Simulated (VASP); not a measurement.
Here is a VASP 6.6.1 calculation.

INCAR

```
SYSTEM = HfZr3Se8
ALGO = Normal
EDIFF = 1E-7
EDIFFG = -0.01
ENCUT = 500
GGA = PE
GGA_COMPAT = .False.
IBRION = 2
ISIF = 3
ISMEAR = 0
LASPH = .True.
LCHARG = .False.
LREAL = .False.
LUSENCCL = .False.
LWAVE = .False.
NELM = 120
NELMIN = 4
NSW = 100
PREC = Accurate
SIGMA = 0.02
```

Contents of KPOINTS:

```
k-points
0
Gamma
  6 6 6
  0 0 0
```

File POSCAR:

```
HfZr3Se8
1.0
    7.6009725342      0.0000000000      0.0000000000
   -3.8004862671      6.5826353081      0.0000000000
    0.0000000000      0.0000000000      6.8300360669
Zr Hf Se
3 1 8
Direct
    0.0000000000      0.5000000000      0.0000000000
    0.5000000000      0.0000000000      0.0000000000
    0.5000000000      0.5000000000      0.0000000000
    0.0000000000      0.0000000000      0.0000000000
    0.3312231492      0.1656115746      0.7694216211
    0.3333333333      0.6666666667      0.7686588278
    0.8343884254      0.1656115746      0.7694216211
    0.8343884254      0.6687768508      0.7694216211
    0.1656115746      0.3312231492      0.2305783789
    0.1656115746      0.8343884254      0.2305783789
    0.6666666667      0.3333333333      0.2313411722
    0.6687768508      0.8343884254      0.2305783789
```

Potentials or basis: VASP PAW PBE potentials, release 64 (Zr_sv, Hf_pv, Se).

Command:

```bash
$ cat potpaw_PBE.64/Zr_sv/POTCAR potpaw_PBE.64/Hf_pv/POTCAR potpaw_PBE.64/Se/POTCAR > POTCAR
$ mpirun -np 1 vasp_std > vasp.out
```

Question: Predict the relaxed cell.

Answer: a = 7.582 Å, b = 7.582 Å, c = 6.848 Å, α = 90.00°, β = 90.00°, γ = 120.00°.

Question: Estimate the relaxed volume.

Answer: 28.41 Å³/atom.

Question: What does it give for the space group after relaxing (to 0.1 Å)?

Answer: P-3m1 (No. 164).

Question: What does it give for the band gap on the k mesh?

Answer: 0.40 eV (least direct gap 0.45 eV).

The path:
```csv
step,energy change (eV),largest force (eV/Å),pressure (GPa),volume (Å³)
1,0.0000,0.0333,-0.11,341.74
2,-0.0014,0.0272,0.08,340.80
3,-0.0015,0.0281,0.12,340.59
4,-0.0018,0.0220,-0.06,341.18
5,-0.0019,0.0057,0.01,340.97
```

Caveat: semilocal functionals underestimate gaps, and a narrow one can read as zero; spin-orbit coupling is left out, which moves the levels of the heavy elements; this functional lacks dispersion, which binds layers or chains, so the pressure and a relaxed spacing across them are unreliable. A k mesh can miss the band edges.

The PBE cell relaxation behind this (12 atoms in its input) needed 21 min of wall time on one NVIDIA H100 GPU, with one MPI rank of Intel Xeon Platinum 8481C (Sapphire Rapids). The host and GPU were shared with other jobs.
